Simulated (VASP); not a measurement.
Input of a VASP 6.6.1 run:

Contents of INCAR:

```
SYSTEM = NiO2
PREC     = Accurate       ! precision mode
ENCUT    = 700            ! plane-wave cutoff, eV
EDIFF    = 1E-6           ! SCF threshold, eV
ISMEAR   = 0              ! smearing method
SIGMA    = 0.05           ! smearing width, eV
LREAL    = .False.        ! projectors in reciprocal space
LASPH    = .True.         ! aspherical terms in the spheres
NELM     = 120            ! most SCF steps
ALGO     = Normal         ! electronic algorithm
ISIF     = 2              ! what is computed and relaxed
LWAVE    = .False.        ! write WAVECAR
LCHARG   = .False.        ! write CHGCAR
GGA      = CA             ! functional
NBANDS   = 22             ! bands
GGA_COMPAT= .False.
```

Contents of KPOINTS:

```
regular mesh
0
Gamma
  12 12 6
  0 0 0
```

POSCAR

```
NiO2
1.0
    2.7627792314      0.0000000000      0.0000000000
   -1.3813896157      2.3926369995      0.0000000000
    0.0000000000      0.0000000000      4.2061363981
Ni O
1 2
Direct
    0.0000000000      0.0000000000      0.5000000000
    0.6666666667      0.3333333333      0.7067356968
    0.3333333333      0.6666666667      0.2932643032
```

Potentials or basis: VASP PAW LDA potentials, release 64 (Ni_sv_GW, O).

Launch:

```console
$ cat potpaw_LDA.64/Ni_sv_GW/POTCAR potpaw_LDA.64/O/POTCAR > POTCAR
$ mpirun -np 1 vasp_std > vasp.out
```

Question: Predict the pressure.

Answer: 10.0 GPa.

Question: Predict the band gap on the k mesh.

Answer: 0.77 eV (least direct gap 1.18 eV).

Question: Predict the largest force.

Answer: 1.177 eV/Å.

Forces on the atoms (eV/Å):
```
Ni   0.000  0.000  0.000
O    0.000  0.000  1.177
O    0.000  0.000 -1.177
```

Caveat: the cell stands under pressure; semilocal functionals underestimate gaps, and a narrow one can read as zero; the run has no spin polarisation; forces of over 1 eV/Å act on the atoms, so gaps and moduli don't describe the material at rest. A k mesh can miss the band edges.

Run time: the LDA single point behind this (3 atoms in its input) took 83 s (wall time) on one MPI rank of Intel Xeon Platinum 8175M (Skylake/Cascade Lake). The host was shared, so the time is rough.
